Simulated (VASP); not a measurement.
# Si (Fd-3m) in VASP: notebook

The runs below take Si through single point, with r2SCAN.

All numbers are computed with VASP 6.6.1; they aren't measurements. Logs are shortened: lines on timing, memory, paths and dates and some standing lists are left out, and cuts for length are marked.

## 1. The cell of the first run

Symmetry: Fd-3m, No. 227, cubic system. The conventional cell has a = 5.444 Å, b = 5.444 Å, c = 5.444 Å, α = 90.00°, β = 90.00°, γ = 90.00°. Si (site symmetry -43m) has 4 Si at 2.36 Å within 3.1 Å.

## 2. Single point, r2SCAN

Contents of POSCAR:

```
Si
1.0
    0.0000000000      2.7219899051      2.7219899051
    2.7219899051      0.0000000000      2.7219899051
    2.7219899051      2.7219899051      0.0000000000
Si
2
Direct
    0.0000000000      0.0000000000      0.0000000000
    0.2500000000      0.2500000000      0.2500000000
```

Contents of INCAR.step1:

```
SYSTEM = Si
PREC = Accurate ; ENCUT = 550
ISMEAR = 0 ; SIGMA = 0.02
LREAL = .False. ; LASPH = .True.
NELM = 120 ; NBANDS = 11
GGA = PE ; ALGO = Normal
EDIFF = 1E-5 ; LWAVE = .True.
LCHARG = .False. ; GGA_COMPAT = .False.
```

Contents of INCAR.step2:

```
SYSTEM = Si
PREC = Accurate ; ENCUT = 550
EDIFF = 1E-6 ; ISMEAR = 0
SIGMA = 0.02 ; LREAL = .False.
LASPH = .True. ; NELM = 120
ALGO = Normal ; ISIF = 2
LWAVE = .False. ; LCHARG = .False.
METAGGA = R2SCAN ; LMIXTAU = .True.
NBANDS = 11 ; ISTART = 1
GGA_COMPAT = .False.
```

Contents of KPOINTS:

```
Automatic mesh
0
Gamma
  8 8 8
  0 0 0
```

Potentials or basis: VASP PAW PBE potentials, release 64 (Si).

Started as:

```bash
> cat potpaw_PBE.64/Si/POTCAR > POTCAR
> cp INCAR.step1 INCAR
> mpirun -np 1 vasp_std > vasp.out
> cp INCAR.step2 INCAR
> mpirun -np 1 vasp_std > vasp.out
```

OUTCAR:

```text
SYSTEM = Si
   PREC = Accurate
   ENCUT = 550
   EDIFF = 1E-6
   ISMEAR = 0
   LREAL = .False.
   LASPH = .True.
   NELM = 120
   ISIF = 2
   METAGGA = R2SCAN
   ISTART = 1

 ion  position               nearest neighbor table
   1  0.000  0.000  0.000-   2 2.36   2 2.36   2 2.36   2 2.36
   2  0.250  0.250  0.250-   1 2.36   1 2.36   1 2.36   1 2.36

  LATTYP: Found a face centered cubic cell.
 ALAT       =     5.4439798102

  Lattice vectors:

 A1 = (   0.0000000000,   2.7219899051,   2.7219899051)
 A2 = (   2.7219899051,   0.0000000000,   2.7219899051)
 A3 = (   2.7219899051,   2.7219899051,   0.0000000000)

Analysis of symmetry for initial positions (statically):
=====================================================================
 Subroutine PRICEL returns:
 Original cell was already a primitive cell.

 Routine SETGRP: Setting up the symmetry group for a
 face centered cubic supercell.

 Subroutine GETGRP returns: Found 48 space group operations
 (whereof 24 operations were pure point group operations)
 out of a pool of 48 trial point group operations.

The static configuration has the point symmetry T_d .
 The point group associated with its full space group is O_h .

Analysis of symmetry for dynamics (positions and initial velocities):
=====================================================================
 Subroutine PRICEL returns:
 Original cell was already a primitive cell.

 Routine SETGRP: Setting up the symmetry group for a
 face centered cubic supercell.

 Subroutine GETGRP returns: Found 48 space group operations
 (whereof 24 operations were pure point group operations)
 out of a pool of 48 trial point group operations.

The dynamic configuration has the point symmetry T_d .
 The point group associated with its full space group is O_h .

 Subroutine INISYM returns: Found 48 space group operations
 (whereof 24 operations are pure point group operations),
 and found     1 'primitive' translations

----------------------------------------------------------------------------------------

                                     Primitive cell

  volume of cell :      40.3357

  direct lattice vectors                    reciprocal lattice vectors
     0.000000000  2.721989905  2.721989905    -0.183689146  0.183689146  0.183689146
     2.721989905  0.000000000  2.721989905     0.183689146 -0.183689146  0.183689146
     2.721989905  2.721989905  0.000000000     0.183689146  0.183689146 -0.183689146

  length of vectors
     3.849475040  3.849475040  3.849475040     0.318158933  0.318158933  0.318158933

  position of ions in fractional coordinates (direct lattice)
     0.000000000  0.000000000  0.000000000
     0.250000000  0.250000000  0.250000000

  ion indices of the primitive-cell ions
   primitive index   ion index
                 1           1
                 2           2

----------------------------------------------------------------------------------------

 KPOINTS: Automatic mesh

Automatic generation of k-mesh.
 Grid dimensions read from file:
 generate k-points for:    8    8    8

 Generating k-lattice:

  Cartesian coordinates                     Fractional coordinates (reciprocal lattice)
    -0.022961143  0.022961143  0.022961143     0.125000000  0.000000000  0.000000000
     0.022961143 -0.022961143  0.022961143     0.000000000  0.125000000  0.000000000
     0.022961143  0.022961143 -0.022961143     0.000000000  0.000000000  0.125000000

  Length of vectors
     0.039769867  0.039769867  0.039769867

  Shift w.r.t. Gamma in fractional coordinates (k-lattice)
     0.000000000  0.000000000  0.000000000

 Subroutine IBZKPT returns following result:
 ===========================================

 Found     29 irreducible k-points:

 Following reciprocal coordinates:
            Coordinates               Weight
  0.000000  0.000000  0.000000      1.000000
  0.125000  0.000000  0.000000      8.000000
  0.250000  0.000000  0.000000      8.000000
  0.375000  0.000000  0.000000      8.000000
  0.500000  0.000000  0.000000      4.000000
  0.125000  0.125000  0.000000      6.000000
[... 16 lines left out ...]
  0.500000  0.250000  0.125000     48.000000
 -0.375000  0.250000  0.125000     24.000000
 [... further k-points ...]
   k-points           NKPTS =     29   k-points in BZ     NKDIM =     29   number of bands    NBANDS=     11
   number of dos      NEDOS =    301   number of ions     NIONS =      2
   total plane-waves  NPLWV =  27000
   dimension x,y,z NGX =    30 NGY =   30 NGZ =   30
   dimension x,y,z NGXF=    60 NGYF=   60 NGZF=   60
   ions per type =               2
   NGX,Y,Z   is equivalent  to a cutoff of  12.96, 12.96, 12.96 a.u.
   NGXF,Y,Z  is equivalent  to a cutoff of  25.91, 25.91, 25.91 a.u.
 SYSTEM =  Si
   PREC   = accura    normal or accurate (medium, high low for compatibility)
   ISTART =      1    job   : 0-new  1-cont  2-samecut
   ICHARG =      0    charge: 1-file 2-atom 10-const
   ISPIN  =      1    spin polarized calculation?
   LNONCOLLINEAR =      F non collinear calculations
   LSORBIT =      F    spin-orbit coupling
   LASPH  =      T    aspherical Exc in radial PAW
   ENCUT  =  550.0 eV  40.42 Ry    6.36 a.u.   7.36  7.36  7.36*2*pi/ulx,y,z
   NELM   =    120;   NELMIN=  2; NELMDL=  0     # of ELM steps
   EDIFF  = 0.1E-05   stopping-criterion for ELM
   LREAL  =      F    real-space projection
   EDIFFG = 0.1E-04   stopping-criterion for IOM
   NSW    =      0    number of steps for IOM
   IBRION =     -1    ionic relax: 0-MD 1-quasi-New 2-CG
   NFREE  =      0    steps in history (QN), initial steepest desc. (CG)
   ISIF   =      2    stress and relaxation
   ISYM   =      2    0-nonsym 1-usesym 2-fastsym
   POTIM  = 0.5000    time-step for ionic-motion
   TEBEG  =    0.0;   TEEND  =   0.0 temperature during run
   PSTRESS=    0.0 pullay stress
   NELECT =       8.0000    total number of electrons
   NUPDOWN=      -1.0000    fix difference up-down
   EMIN   =  10.00;   EMAX   =-10.00  energy-range for DOS
   EFERMI =   0.00;   METHOD = LEGACY
   ISMEAR =     0;   SIGMA  =   0.02  broadening in eV -4-tet -1-fermi 0-gaus
   EFERMI_NEDOS =   21; number of points for ismear=-14 and -15
   IALGO  =     38    algorithm
   IMIX   =      4    mixing-type and parameters
     AMIX     =   0.40;   BMIX     =  1.00
     AMIX_MAG =   1.60;   BMIX_MAG =  1.00
  volume/ion in A,a.u.               =      20.17       136.10
  Fermi-wavevector in a.u.,A,eV,Ry     =   0.954718  1.804155 12.401519  0.911486
  Thomas-Fermi vector in A             =   2.083490
   LORBIT       =      0    0 simple, 1 ext, 2 COOP (PROOUT), +10 PAW based schemes
   METAGGA = R2SCAN    functional components
   LHFCALC =     F    Hartree Fock is set to
   AEXX    =    0.0000 exact exchange contribution
   IVDW    =     0    specifies the selected vdW correction
   LEPSILON=     F    determine dielectric tensor
   LRPA    =     F    only Hartree local field effects (RPA)
 non-spin polarized calculation
 Gauss-broadening in eV      SIGMA  =   0.02
  energy-cutoff  :      550.00
  volume of cell :       40.34
 maximum number of plane-waves:      1243
 NGX is ok and might be reduce to    30

 number of electron       8.0000001 magnetization

 Free energy of the ion-electron system (eV)
  ---------------------------------------------------
  ext. energy  EPLUGINS =         0.00000000
  ---------------------------------------------------
  free energy    TOTEN  =       -17.54696490 eV

  energy without entropy =      -17.54696490  energy(sigma->0) =      -17.54696490

 E-fermi :   5.8213     XC(G=0):  -9.8252

 val. band max:        5.6645501807   @ k =   0.0000   0.0000   0.0000
 cond. band min:       6.4900277817   @ k =   0.3750   0.3750   0.0000
 fundamental gap:      0.8254776009
 Fermi energy:         5.8212967560

 k-point     1 :       0.0000    0.0000    0.0000
  band No.  band energies     occupation
      1      -6.8096      2.00000
      2       5.6645      2.00000
      3       5.6645      2.00000
      4       5.6646      2.00000
      5       8.4194      0.00000
      6       8.4194      0.00000
      7       8.4194      0.00000
      8       9.5636      0.00000
      9      13.7871      0.00000
     10      13.7871      0.00000
     11      14.3331      0.00000

 k-point     2 :       0.1250    0.0000    0.0000
  band No.  band energies     occupation
      1      -6.5960      2.00000
      2       4.0314      2.00000
      3       5.3616      2.00000
      4       5.3616      2.00000
      5       8.4472      0.00000
      6       8.8659      0.00000
      7       8.8660      0.00000
      8      10.8766      0.00000
      9      13.3116      0.00000
     10      13.3116      0.00000
     11      15.1210      0.00000

 k-point     3 :       0.2500    0.0000    0.0000
  band No.  band energies     occupation
      1      -5.9732      2.00000
      2       1.6080      2.00000
      3       4.8646      2.00000
      4       4.8646      2.00000
      5       8.0080      0.00000
      6       9.4175      0.00000
      7       9.4175      0.00000
      8      13.1590      0.00000
      9      13.2890      0.00000
     10      13.2890      0.00000
     11      15.3429      0.00000

 k-point     4 :       0.3750    0.0000    0.0000
  band No.  band energies     occupation
      1      -5.0398      2.00000
      2      -0.5017      2.00000
      3       4.5174      2.00000
      4       4.5174      2.00000
      5       7.6495      0.00000
      6       9.3688      0.00000
      7       9.3688      0.00000
      8      14.1470      0.00000
      9      14.7558      0.00000
     10      14.7558      0.00000
     11      16.0714      0.00000
[... 239 lines left out ...]
 k-point    22 :       0.3750    0.2500    0.1250
  band No.  band energies     occupation
      1      -5.4189      2.00000
      2       1.2310      2.00000
      3       2.8535      2.00000
      4       4.1746      2.00000
      5       8.3545      0.00000
      6       9.9274      0.00000
      7      10.1810      0.00000
      8      11.5377      0.00000
      9      13.9638      0.00000
     10      16.5777      0.00000
     11      17.5039      0.00000

 k-point    23 :       0.5000    0.2500    0.1250
  band No.  band energies     occupation
      1      -4.4905      2.00000
      2      -0.3948      2.00000
      3       2.2284      2.00000
      4       3.6516      2.00000
      5       8.8222      0.00000
      6       9.5293      0.00000
      7      11.0726      0.00000
      8      12.0026      0.00000
      9      15.2577      0.00000
     10      16.0317      0.00000
     11      18.3983      0.00000

 k-point    24 :      -0.3750    0.2500    0.1250
  band No.  band energies     occupation
      1      -3.8104      2.00000
      2      -1.3818      2.00000
      3       2.0971      2.00000
      4       3.4110      2.00000
      5       9.0419      0.00000
      6       9.0765      0.00000
      7      11.9829      0.00000
      8      13.2548      0.00000
      9      13.5738      0.00000
     10      16.8948      0.00000
     11      18.0927      0.00000

 [... further k-points ...]
[... 5 lines left out ...]
  --------------------------------------------------------------------------------------
  -------------------------------------------------------------------------------------
  Total       -0.0546591     -0.0546591     -0.0546591      0.0000000      0.0000000     -0.0000000
  in kB       -2.1711178     -2.1711178     -2.1711178      0.0000000      0.0000000     -0.0000000
  external PRESSURE =      -2.1711178 kB  Pullay stress =       0.0000000 kB

 VOLUME and BASIS-vectors are now :
 -----------------------------------------------------------------------------
  energy-cutoff  :      550.00
  volume of cell :       40.34
      direct lattice vectors                 reciprocal lattice vectors
     0.000000000  2.721989905  2.721989905    -0.183689146  0.183689146  0.183689146
     2.721989905  0.000000000  2.721989905     0.183689146 -0.183689146  0.183689146
     2.721989905  2.721989905  0.000000000     0.183689146  0.183689146 -0.183689146

 POSITION                                       TOTAL-FORCE (eV/Angst)
 -----------------------------------------------------------------------------------
      0.00000      0.00000      0.00000        -0.000000      0.000000     -0.000000
      1.36099      1.36099      1.36099         0.000000     -0.000000      0.000000
 -----------------------------------------------------------------------------------
    total drift:                               -0.000000     -0.000000     -0.000000

  FREE ENERGIE OF THE ION-ELECTRON SYSTEM (eV)
  ---------------------------------------------------
  free  energy   TOTEN  =       -17.5469649013 eV

  energy  without entropy=      -17.5469649013  energy(sigma->0) =      -17.54696490
```

Run time: 40 s. Hardware: 1 thread of Intel Xeon Platinum 8375C at 2.90GHz (Ice Lake), shared host; peak memory 0.16 GiB.

What came out:

| Item | Value |
| --- | --- |
| Free energy | -17.5470 eV |
| Pressure | -0.2 GPa |
| Band gap on the k mesh | 0.83 eV (least direct gap 2.75 eV) |

Levels at points of the mesh, in eV from the valence-band top:
```tsv
k point	band 1	band 2	band 3	band 4	band 5	band 6	band 7	band 8	band 9
(0.00, 0.00, 0.00)	-12.47	0.00	0.00	0.00	2.75	2.75	2.75	3.90	8.12
(0.50, 0.00, 0.00)	-10.04	-7.23	-1.27	-1.27	1.86	3.59	3.59	8.33	11.14
(0.50, 0.50, 0.00)	-8.13	-8.13	-2.99	-2.99	0.93	0.93	10.82	10.82	11.60
```

Caveat: the PAW data sets were made with another functional, which shifts forces and pressure a little. A k mesh can miss the band edges.

## 3. Single point, r2SCAN

POSCAR is that of step 2.

Contents of INCAR.step1:

```
ALGO = Normal ; EDIFF = 1E-5
ENCUT = 550 ; GGA = PE
GGA_COMPAT = False ; ISMEAR = 0
LASPH = True ; LCHARG = False
LREAL = False ; LWAVE = True
NBANDS = 11 ; NELM = 120
PREC = Accurate ; SIGMA = 0.02
```

Contents of INCAR.step2:

```
ALGO = Normal ; EDIFF = 1E-6
ENCUT = 550 ; GGA_COMPAT = False
ISIF = 2 ; ISMEAR = 0
ISTART = 1 ; LASPH = True
LCHARG = False ; LMIXTAU = True
LREAL = False ; LWAVE = False
METAGGA = R2SCAN ; NBANDS = 11
NELM = 120 ; PREC = Accurate
SIGMA = 0.02
```

Contents of KPOINTS:

```
k-points
0
Gamma
  10 10 10
```

Potentials or basis: VASP PAW PBE potentials, release 64 (Si).

Started as:

```bash
> cat potpaw_PBE.64/Si/POTCAR > POTCAR
> cp INCAR.step1 INCAR
> mpirun -np 1 vasp_std > vasp.out
> cp INCAR.step2 INCAR
> mpirun -np 1 vasp_std > vasp.out
```

It took 58 s on 1 thread of Intel Xeon Platinum 8375C at 2.90GHz (Ice Lake), shared host; peak memory 0.17 GiB.

Results (log left out):

| Property | Result |
| --- | --- |
| Free energy | -17.5497 eV |
| Pressure | -0.2 GPa |
| Band gap on the k mesh | 0.79 eV (least direct gap 2.76 eV) |

Levels at points of the mesh, in eV from the valence-band top:
```csv
k point,band 1,band 2,band 3,band 4,band 5,band 6,band 7,band 8,band 9
"(0.00, 0.00, 0.00)",-12.47,0.00,0.00,0.00,2.76,2.76,2.76,3.90,8.12
"(0.50, 0.00, 0.00)",-10.04,-7.23,-1.27,-1.27,1.86,3.59,3.59,8.33,11.14
"(0.50, 0.50, 0.00)",-8.13,-8.13,-2.99,-2.99,0.93,0.93,10.82,10.82,11.60
```

Caveat: the PAW data sets were made with another functional, which shifts forces and pressure a little. A k mesh can miss the band edges.
